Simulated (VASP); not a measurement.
Write the native input for VASP 6.6.1 that does the following.

* Task: single point
* Functional: PBE
* Potentials or basis: VASP PAW PBE potentials, release 64 (Ra_sv, F)
* Cutoff: 520 eV
* k mesh: 10 × 10 × 10
* Occupations: gaussian, width 0.05 eV
* Spin: no spin polarisation
* Dipole correction: no
* Further INCAR settings: ALGO = Normal; EDIFF = 1e-06; NBANDS = 19

The structure of RaF2 lies in POSCAR:

```
RaF2
1.0
    0.0000000000      3.2667386050      3.2667386050
    3.2667386050      0.0000000000      3.2667386050
    3.2667386050      3.2667386050      0.0000000000
Ra F
1 2
Direct
    0.0000000000      0.0000000000      0.0000000000
    0.2500000000      0.2500000000      0.2500000000
    0.7500000000      0.7500000000      0.7500000000
```

One way to write it, as run:

INCAR

```
ALGO = Normal ; EDIFF = 1E-6
ENCUT = 520 ; GGA = PE
ISIF = 2 ; ISMEAR = 0
LASPH = True ; LCHARG = False
LREAL = False ; LWAVE = False
NBANDS = 19 ; NELM = 100
PREC = Accurate ; SIGMA = 0.05
```

KPOINTS

```
k-points
0
Gamma
  10 10 10
```

Potentials or basis: VASP PAW PBE potentials, release 64 (Ra_sv, F).

Run with:

```bash
$ cat potpaw_PBE.64/Ra_sv/POTCAR potpaw_PBE.64/F/POTCAR > POTCAR
$ mpirun -np 1 vasp_std > vasp.out
```

Results of the run:

| Quantity | Value |
| --- | --- |
| Pressure | -2.0 GPa |
| Band gap on the k mesh | 5.78 eV (least direct gap 5.88 eV) |

Caveat: spin-orbit coupling is left out, which moves the levels of the heavy elements.

Wall time 68 s on 1 thread of AMD EPYC 7R13 Processor (Zen 3) (shared host), peak memory 0.22 GiB.
